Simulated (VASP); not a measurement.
# AgCl (Chlorargyrite) (Fm-3m) in VASP: G0W0 quasiparticle levels with PBE

Aim: the G0W0 quasiparticle levels of AgCl (Chlorargyrite) with PBE.

All numbers are computed with VASP 6.6.1; they aren't measurements. Logs are shortened: lines on timing, memory, paths and dates and some standing lists are left out, and cuts for length are marked.

**1. The cell of the first run**

It takes space group Fm-3m (No. 225, cubic). Conventional cell: a = 5.546 Å, b = 5.546 Å, c = 5.546 Å, α = 90.00°, β = 90.00°, γ = 90.00°. Ag (site symmetry m-3m) has 6 Cl at 2.77 Å within 3.7 Å. Cl (site symmetry m-3m) has 6 Ag at 2.77 Å within 3.7 Å.

**2. G0W0 quasiparticle levels, PBE**

POSCAR reads:

```
AgCl
1.0
    0.0000000000      2.7731725651      2.7731725651
    2.7731725651      0.0000000000      2.7731725651
    2.7731725651      2.7731725651      0.0000000000
Ag Cl
1 1
Direct
    0.0000000000      0.0000000000      0.0000000000
    0.5000000000      0.5000000000      0.5000000000
```

INCAR.step1 reads:

```
SYSTEM = AgCl
ALGO     = Normal         ! electronic algorithm
EDIFF    = 1E-8           ! SCF threshold, eV
ENCUT    = 500            ! plane-wave cutoff, eV
GGA      = PE             ! functional
ISMEAR   = 0              ! smearing method
LASPH    = .TRUE.         ! aspherical terms in the spheres
LCHARG   = .FALSE.        ! write CHGCAR
LREAL    = .FALSE.        ! projectors in reciprocal space
LWAVE    = .TRUE.         ! write WAVECAR
NELM     = 60             ! most SCF steps
PREC     = Accurate       ! precision mode
SIGMA    = 0.01           ! smearing width, eV
```

INCAR.step2 reads:

```
SYSTEM = AgCl
ALGO     = Exact          ! electronic algorithm
EDIFF    = 1E-8           ! SCF threshold, eV
ENCUT    = 500            ! plane-wave cutoff, eV
GGA      = PE             ! functional
ISMEAR   = 0              ! smearing method
ISTART   = 1            
LASPH    = .TRUE.         ! aspherical terms in the spheres
LCHARG   = .FALSE.        ! write CHGCAR
LOPTICS  = .TRUE.         ! frequency-dependent dielectric function
LREAL    = .FALSE.        ! projectors in reciprocal space
LWAVE    = .TRUE.         ! write WAVECAR
NBANDS   = 65             ! bands
NELM     = 1              ! most SCF steps
PREC     = Accurate       ! precision mode
SIGMA    = 0.01           ! smearing width, eV
```

INCAR.step3 reads:

```
SYSTEM = AgCl
ALGO     = EVGW0          ! electronic algorithm
EDIFF    = 1E-8           ! SCF threshold, eV
ENCUT    = 500            ! plane-wave cutoff, eV
ENCUTGW  = 200.0          ! cutoff of the response function
GGA      = PE             ! functional
ISMEAR   = 0              ! smearing method
ISTART   = 1            
LASPH    = .TRUE.         ! aspherical terms in the spheres
LCHARG   = .FALSE.        ! write CHGCAR
LREAL    = .FALSE.        ! projectors in reciprocal space
LWAVE    = .FALSE.        ! write WAVECAR
NBANDS   = 65             ! bands
NBANDSGW = 17           
NELMGW   = 1            
NOMEGA   = 48             ! frequency points
PREC     = Accurate       ! precision mode
PRECFOCK = Fast         
SIGMA    = 0.01           ! smearing width, eV
```

KPOINTS reads:

```
k-points
0
G
  4 4 4
  0 0 0
```

Potentials or basis: VASP PAW PBE potentials, release 64 (Ag_GW, Cl_GW).

On the command line:

```console
$ cat potpaw_PBE.64/Ag_GW/POTCAR potpaw_PBE.64/Cl_GW/POTCAR > POTCAR
$ cp INCAR.step1 INCAR
$ mpirun -np 1 vasp_std > vasp.out
$ cp INCAR.step2 INCAR
$ mpirun -np 1 vasp_std > vasp.out
$ cp INCAR.step3 INCAR
$ mpirun -np 1 vasp_std > vasp.out
```

OUTCAR:

```text
SYSTEM = AgCl
   EDIFF = 1E-8
   ENCUT = 500
   ENCUTGW = 200.0
   GGA = PE
   ISMEAR = 0
   ISTART = 1
   LASPH = .TRUE.
   LREAL = .FALSE.
   NELMGW = 1
   PREC = Accurate
   PRECFOCK = Fast

 ion  position               nearest neighbor table
   1  0.000  0.000  0.000-   2 2.77   2 2.77   2 2.77   2 2.77   2 2.77   2 2.77
   2  0.500  0.500  0.500-   1 2.77   1 2.77   1 2.77   1 2.77   1 2.77   1 2.77

  LATTYP: Found a face centered cubic cell.
 ALAT       =     5.5463451302

  Lattice vectors:

 A1 = (   0.0000000000,   2.7731725651,   2.7731725651)
 A2 = (   2.7731725651,   0.0000000000,   2.7731725651)
 A3 = (   2.7731725651,   2.7731725651,   0.0000000000)

Analysis of symmetry for initial positions (statically):
=====================================================================
 Subroutine PRICEL returns:
 Original cell was already a primitive cell.

 Routine SETGRP: Setting up the symmetry group for a
 face centered cubic supercell.

 Subroutine GETGRP returns: Found 48 space group operations
 (whereof 48 operations were pure point group operations)
 out of a pool of 48 trial point group operations.

The static configuration has the point symmetry O_h .

Analysis of symmetry for dynamics (positions and initial velocities):
=====================================================================
 Subroutine PRICEL returns:
 Original cell was already a primitive cell.

 Routine SETGRP: Setting up the symmetry group for a
 face centered cubic supercell.

 Subroutine GETGRP returns: Found 48 space group operations
 (whereof 48 operations were pure point group operations)
 out of a pool of 48 trial point group operations.

The dynamic configuration has the point symmetry O_h .

 Subroutine INISYM returns: Found 48 space group operations
 (whereof 48 operations are pure point group operations),
 and found     1 'primitive' translations

----------------------------------------------------------------------------------------

                                     Primitive cell

  volume of cell :      42.6541

  direct lattice vectors                    reciprocal lattice vectors
     0.000000000  2.773172565  2.773172565    -0.180298913  0.180298913  0.180298913
     2.773172565  0.000000000  2.773172565     0.180298913 -0.180298913  0.180298913
     2.773172565  2.773172565  0.000000000     0.180298913  0.180298913 -0.180298913

  length of vectors
     3.921858252  3.921858252  3.921858252     0.312286878  0.312286878  0.312286878

  position of ions in fractional coordinates (direct lattice)
     0.000000000  0.000000000  0.000000000
     0.500000000  0.500000000  0.500000000

  ion indices of the primitive-cell ions
   primitive index   ion index
                 1           1
                 2           2

----------------------------------------------------------------------------------------

 KPOINTS: k-points

Automatic generation of k-mesh.
 Grid dimensions read from file:
 generate k-points for:    4    4    4

 Generating k-lattice:

  Cartesian coordinates                     Fractional coordinates (reciprocal lattice)
    -0.045074728  0.045074728  0.045074728     0.250000000  0.000000000  0.000000000
     0.045074728 -0.045074728  0.045074728     0.000000000  0.250000000  0.000000000
     0.045074728  0.045074728 -0.045074728     0.000000000  0.000000000  0.250000000

  Length of vectors
     0.078071720  0.078071720  0.078071720

  Shift w.r.t. Gamma in fractional coordinates (k-lattice)
     0.000000000  0.000000000  0.000000000

 Subroutine IBZKPT returns following result:
 ===========================================

 Found      8 irreducible k-points:

 Following reciprocal coordinates:
            Coordinates               Weight
  0.000000  0.000000  0.000000      1.000000
  0.250000  0.000000  0.000000      8.000000
  0.500000  0.000000  0.000000      4.000000
  0.250000  0.250000  0.000000      6.000000
  0.500000  0.250000  0.000000     24.000000
 -0.250000  0.250000  0.000000     12.000000
  0.500000  0.500000  0.000000      3.000000
 -0.250000  0.500000  0.250000      6.000000
   k-points           NKPTS =      8   k-points in BZ     NKDIM =     64   number of bands    NBANDS=     65
   number of dos      NEDOS =    301   number of ions     NIONS =      2
   total plane-waves  NPLWV =  27000
   dimension x,y,z NGX =    30 NGY =   30 NGZ =   30
   dimension x,y,z NGXF=    60 NGYF=   60 NGZF=   60
   ions per type =               1   1
   NGX,Y,Z   is equivalent  to a cutoff of  12.72, 12.72, 12.72 a.u.
   NGXF,Y,Z  is equivalent  to a cutoff of  25.43, 25.43, 25.43 a.u.
 SYSTEM =  AgCl
   PREC   = accura    normal or accurate (medium, high low for compatibility)
   ISTART =      1    job   : 0-new  1-cont  2-samecut
   ICHARG =      0    charge: 1-file 2-atom 10-const
   ISPIN  =      1    spin polarized calculation?
   LNONCOLLINEAR =      F non collinear calculations
   LSORBIT =      F    spin-orbit coupling
   LASPH  =      T    aspherical Exc in radial PAW
   ENCUT  =  500.0 eV  36.75 Ry    6.06 a.u.   7.15  7.15  7.15*2*pi/ulx,y,z
   NELM   =     60;   NELMIN=  2; NELMDL=  0     # of ELM steps
   EDIFF  = 0.1E-07   stopping-criterion for ELM
   LREAL  =      F    real-space projection
   EDIFFG = 0.1E-06   stopping-criterion for IOM
   NSW    =      0    number of steps for IOM
   IBRION =     -1    ionic relax: 0-MD 1-quasi-New 2-CG
   NFREE  =      0    steps in history (QN), initial steepest desc. (CG)
   ISIF   =      0    stress and relaxation
   ISYM   =      3    0-nonsym 1-usesym 2-fastsym
   POTIM  = 0.5000    time-step for ionic-motion
   TEBEG  =    0.0;   TEEND  =   0.0 temperature during run
   PSTRESS=    0.0 pullay stress
   NELECT =      18.0000    total number of electrons
   NUPDOWN=      -1.0000    fix difference up-down
   EMIN   =  10.00;   EMAX   =-10.00  energy-range for DOS
   EFERMI =   0.00;   METHOD = LEGACY
   ISMEAR =     0;   SIGMA  =   0.01  broadening in eV -4-tet -1-fermi 0-gaus
   EFERMI_NEDOS =   21; number of points for ismear=-14 and -15
   IALGO  =     38    algorithm
   IMIX   =      4    mixing-type and parameters
     AMIX     =   0.40;   BMIX     =  1.00
     AMIX_MAG =   1.60;   BMIX_MAG =  1.00
  volume/ion in A,a.u.               =      21.33       143.92
  Fermi-wavevector in a.u.,A,eV,Ry     =   1.227945  2.320479 20.515517  1.507848
  Thomas-Fermi vector in A             =   2.362889
   LORBIT       =      0    0 simple, 1 ext, 2 COOP (PROOUT), +10 PAW based schemes
   GGA     = PE    functional components
   LHFCALC =     T    Hartree Fock is set to
   PRECFOCK=fast      Normal, Fast or Accurate (Low or Medium for compatibility)
   ENCUT4O =  -1.0   cutoff for four orbital integrals eV
   NKREDX  =     1    reduce k-point grid by
   NKREDY  =     1    reduce k-point grid by
   NKREDZ  =     1    reduce k-point grid by
   AEXX    =    1.0000 exact exchange contribution
   HFSCREEN=    0.0000 screening length (either q_TF or 0.3 A-1)
   HFSCREENC=   0.0000 screening length for correlation (either q_TF or 0.3 A-1)
   ENCUTFOCK=  -1.0 apply spherical cutoff to Coloumb kernel
   IVDW    =     0    specifies the selected vdW correction
   LEPSILON=     F    determine dielectric tensor
   LRPA    =     F    only Hartree local field effects (RPA)
   LRPAFORCE           =     F    calculate RPA forces
   ENCUTGW             = 200.0    cutoff for response function in eV
   ENCUTGWSOFT         = 160.0    soft cutoff for Coulomb kernel in GW response function in eV
   ENCUTLF             =  -1.0    cutoff for local field effects
   NELMGW              =     1    number of iterations in solving QP/BSE equation
   NELMHF              =     1    number of iterations in the inner HF iteration
   NKREDLFX            =     1    NKREDLFY  =   1   NKREDLFZ  =   1
 non-spin polarized calculation
 Gauss-broadening in eV      SIGMA  =   0.01
  energy-cutoff  :      500.00
  volume of cell :       42.65
 maximum number of plane-waves:      1106
 NGX is ok and might be reduce to    30
  NGX = 16; NGY = 16; NGZ = 16
   NGX = 15   NGY = 15   NGZ = 15
 maximum number of plane-waves:       290

 QP shifts <psi_nk| G(iteration)W_0 |psi_nk>: iteration 1
 for sc-GW calculations column KS-energies equals QP-energies in previous step
 and V_xc(KS)=  KS-energies - (<T + V_ion + V_H > + <T+V_H+V_ion>^1  + <V_x>^1)

 k-point   1 :       0.0000    0.0000    0.0000
  band No.  KS-energies  QP-energies   sigma(KS)   V_xc(KS)     V^pw_x(r,r')   Z            occupation Imag(sigma)

      1     -11.4264     -11.8188     -15.4589     -14.8401     -24.0360       0.6341       2.0000       1.2691
      2       1.2700      -0.2429     -16.3816     -14.2969     -21.0318       0.7257       2.0000       0.2080
      3       1.2700      -0.2429     -16.3816     -14.2969     -21.0318       0.7257       2.0000       0.2080
      4       1.2700      -0.2429     -16.3816     -14.2969     -21.0318       0.7257       2.0000       0.2080
      5       1.3121      -0.1727     -16.6302     -14.5645     -21.4583       0.7188       2.0000       0.2281
      6       1.3121      -0.1727     -16.6302     -14.5645     -21.4583       0.7188       2.0000       0.2281
[... 9 lines left out ...]
     16      17.0298      17.7950      -8.8316      -9.7938      -3.2155       0.7952       0.0000      -0.5968
     17      17.0298      17.7950      -8.8316      -9.7938      -3.2155       0.7952       0.0000      -0.5968

 k-point   2 :       0.2500    0.0000    0.0000
  band No.  KS-energies  QP-energies   sigma(KS)   V_xc(KS)     V^pw_x(r,r')   Z            occupation Imag(sigma)

      1     -11.2154     -11.6117     -15.6629     -15.0493     -24.1834       0.6459       2.0000       1.2432
      2      -0.4595      -1.3757     -14.0918     -12.8138     -17.7050       0.7169       2.0000       0.2195
      3       0.0522      -1.0779     -15.6611     -14.0638     -20.0587       0.7075       2.0000       0.2306
      4       0.0522      -1.0779     -15.6611     -14.0638     -20.0587       0.7075       2.0000       0.2306
      5       1.4501      -0.0650     -16.6048     -14.5219     -21.2778       0.7274       2.0000       0.2058
      6       1.4501      -0.0650     -16.6048     -14.5219     -21.2778       0.7274       2.0000       0.2058
[... 9 lines left out ...]
     16      16.3010      16.8963      -8.1068      -8.8503      -2.9687       0.8006       0.0000      -0.4270
     17      17.0397      26.0433     -15.0763     -29.9860      -0.3254       0.6039       0.0000      -0.2887

 k-point   3 :       0.5000    0.0000    0.0000
  band No.  KS-energies  QP-energies   sigma(KS)   V_xc(KS)     V^pw_x(r,r')   Z            occupation Imag(sigma)
[... 85 lines left out ...]
      1     -10.9684     -11.3555     -15.9473     -15.3436     -24.4247       0.6413       2.0000       1.1869
      2      -0.6017      -1.4504     -13.6907     -12.5046     -17.2613       0.7155       2.0000       0.2221
      3       0.6655      -0.0910     -14.8355     -13.7947     -18.1941       0.7269       2.0000       0.1618
      4       0.6655      -0.0910     -14.8355     -13.7947     -18.1941       0.7269       2.0000       0.1618
      5       0.9454      -0.5496     -15.8551     -13.7879     -20.4346       0.7232       2.0000       0.2151
      6       1.5006       0.0013     -16.8339     -14.7596     -21.6784       0.7228       2.0000       0.2224
[... 9 lines left out ...]
     16      18.3968      19.6291     -10.4672     -12.0946      -5.1362       0.7573       0.0000      -0.4073
     17      18.3968      19.6291     -10.4672     -12.0946      -5.1362       0.7573       0.0000      -0.4073

 k-point   8 :      -0.2500    0.5000    0.2500
  band No.  KS-energies  QP-energies   sigma(KS)   V_xc(KS)     V^pw_x(r,r')   Z            occupation Imag(sigma)

      1     -10.9342     -11.3202     -15.9749     -15.3756     -24.4427       0.6442       2.0000       1.1860
      2      -0.4802      -1.4913     -14.9732     -13.5359     -19.1264       0.7035       2.0000       0.2364
      3      -0.2692      -1.1972     -14.1847     -12.8912     -17.8925       0.7174       2.0000       0.2129
      4      -0.2692      -1.1972     -14.1847     -12.8912     -17.8925       0.7174       2.0000       0.2129
      5       1.7237       0.3336     -16.5713     -14.6733     -20.9771       0.7324       2.0000       0.1889
      6       1.7237       0.3336     -16.5713     -14.6733     -20.9771       0.7324       2.0000       0.1889
[... 9 lines left out ...]
     16      17.1128      17.9794      -9.5358     -10.6304      -4.3032       0.7917       0.0000      -0.4761
     17      18.3670      19.5953     -10.4290     -12.0455      -5.1087       0.7599       0.0000      -0.4057
```

Run time: 2.6 min. Hardware: 1 thread of Intel Xeon 6975P-C, shared host; peak memory 0.42 GiB.

What came out:

```yaml
Band_gap_on_the_k_mesh_mean-field_level: 0.91 eV, indirect (least direct gap 3.22 eV)
Quasiparticle_gap: 2.29 eV
Least_direct_quasiparticle_gap: 4.30 eV
```

Caveat: the k points lie up to 0.49 Å⁻¹ apart; bands, screening cutoff and mesh are small and nothing is extrapolated, so the quasiparticle values aren't converged. A k mesh can miss the band edges.
